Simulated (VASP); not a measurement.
A run of VASP 6.6.1 is set up as follows.

File INCAR:

```
PREC     = Accurate       # precision mode
ENCUT    = 500            # plane-wave cutoff, eV
EDIFF    = 1E-7           # SCF threshold, eV
ISMEAR   = 0              # smearing method
SIGMA    = 0.2            # smearing width, eV
LREAL    = False          # projectors in reciprocal space
LASPH    = True           # aspherical terms in the spheres
NELM     = 120            # most SCF steps
ALGO     = Normal         # electronic algorithm
ISIF     = 3              # what is computed and relaxed
LWAVE    = False          # write WAVECAR
LCHARG   = False          # write CHGCAR
GGA      = PE             # functional
IBRION   = 2              # ionic algorithm
NSW      = 36             # ionic steps
EDIFFG   = -0.08          # ionic threshold
GGA_COMPAT= False        
NELMIN   = 4
```

KPOINTS

```
Automatic mesh
0
Gamma
  3 3 3
```

POSCAR

```
ZrSi7
1.0
    5.2496343600      0.0000000000      0.0000000000
    0.0000000000      5.2496343600      0.0000000000
    0.0000000000      0.0000000000      5.2496343600
Zr Si
1 7
Direct
    0.0000000000      0.0000000000      0.0000000000
    0.6594553800      0.0000000000      0.0000000000
    0.3405446200      0.0000000000      0.0000000000
    0.0000000000      0.6594553800      0.0000000000
    0.0000000000      0.3405446200      0.0000000000
    0.0000000000      0.0000000000      0.6594553800
    0.0000000000      0.0000000000      0.3405446200
    0.5000000000      0.5000000000      0.5000000000
```

Potentials or basis: VASP PAW PBE potentials, release 64 (Zr_sv, Si).

Run with:

```console
$ cat potpaw_PBE.64/Zr_sv/POTCAR potpaw_PBE.64/Si/POTCAR > POTCAR
$ mpirun -np 1 vasp_std > vasp.out
```

Question: What does it give for the relaxed volume?

Answer: 49.20 Å³/atom.

Question: Estimate the space group after relaxing (to 0.1 Å).

Answer: Pm-3m (No. 221).

Question: Estimate the band gap on the k mesh.

Answer: Zero (bands 20 and 21 overlap by 0.44 eV).

Question: What does it give for the relaxed cell?

Answer: a = 7.328 Å, b = 7.328 Å, c = 7.328 Å, α = 90.00°, β = 90.00°, γ = 90.00°.

Forces in eV/Å, atoms in the order of the input:
```
Zr   0.000  0.000  0.000
Si   0.012  0.000  0.000
Si  -0.012  0.000  0.000
Si   0.000  0.012  0.000
Si   0.000 -0.012  0.000
Si   0.000  0.000  0.012
Si   0.000  0.000 -0.012
Si   0.000  0.000  0.000
```

Caveat: the k points lie up to 0.29 Å⁻¹ apart in the final cell; the volume moved by over 15 % at a fixed basis, so the end points are rough; the highest band is partly filled, so the run has too few bands.

Run time: the PBE cell relaxation behind this (8 atoms in its input) took 8.2 min (wall time) on one MPI rank of Intel Xeon (Emerald Rapids). The host was shared with other jobs, which can slow a run.
